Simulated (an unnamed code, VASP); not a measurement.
# One calculation of Si2Br, two programs

```
Si Br
1.0
     7.82038    0.00000    0.00000
    -3.91019    6.77265    0.00000
     0.00000    0.00000    4.82285
Si Br
6 3
Direct
  0.15598 0.19963 0.26631
  0.80037 0.95635 0.59965
  0.04365 0.84402 0.93298
  0.19963 0.15598 0.73369
  0.95635 0.80037 0.40035
  0.84402 0.04365 0.06702
  0.53152 0.00000 0.33333
  0.00000 0.53152 0.66667
  0.46848 0.46848 0.00000
```

Alike in both runs: functional PBE; k mesh 6 × 6 × 8; occupations gaussian, width 0.1 eV; no spin polarisation.

The unnamed code relaxed the structure, and its values are those at the end. VASP's run is a single point on that final structure, the one shown.

|  | VASP | unnamed code |
| --- | --- | --- |
| version | VASP 6.6.1 | unnamed code |
| potentials or method | VASP PAW PBE potentials, release 64 (Si, Br) | scalar-relativistic, plane waves, PAW |
| plane-wave cutoff (eV) | 520 | 420 |
| valence electrons in the cell | 45 | 45 |

The unnamed code gave:

- gap on the k mesh at the Fermi level (eV): none
- pressure (GPa): 0.0
- rms of the force components (eV/Å): 0.003

What did VASP give for the same quantities?

gap on the k mesh at the Fermi level (eV): none; pressure (GPa): 0.0; rms of the force components (eV/Å): 0.004.

A gap of «none» marks a metal or a gap that the smearing closes.

Cost of the runs:

- unnamed code: 6.9 min of wall time on 1 thread of an Intel Xeon Platinum 8488C (Sapphire Rapids), started by `dft run input.yaml --threads 1 --pin off --max-ram 2560MiB --backend cpu --events-out ev --progress --plain --runs-dir out`.

Each run was timed once on a host shared with other jobs, which can slow it. The unnamed code's time covers its whole relaxation, of 12 steps. The unnamed code was a development build.
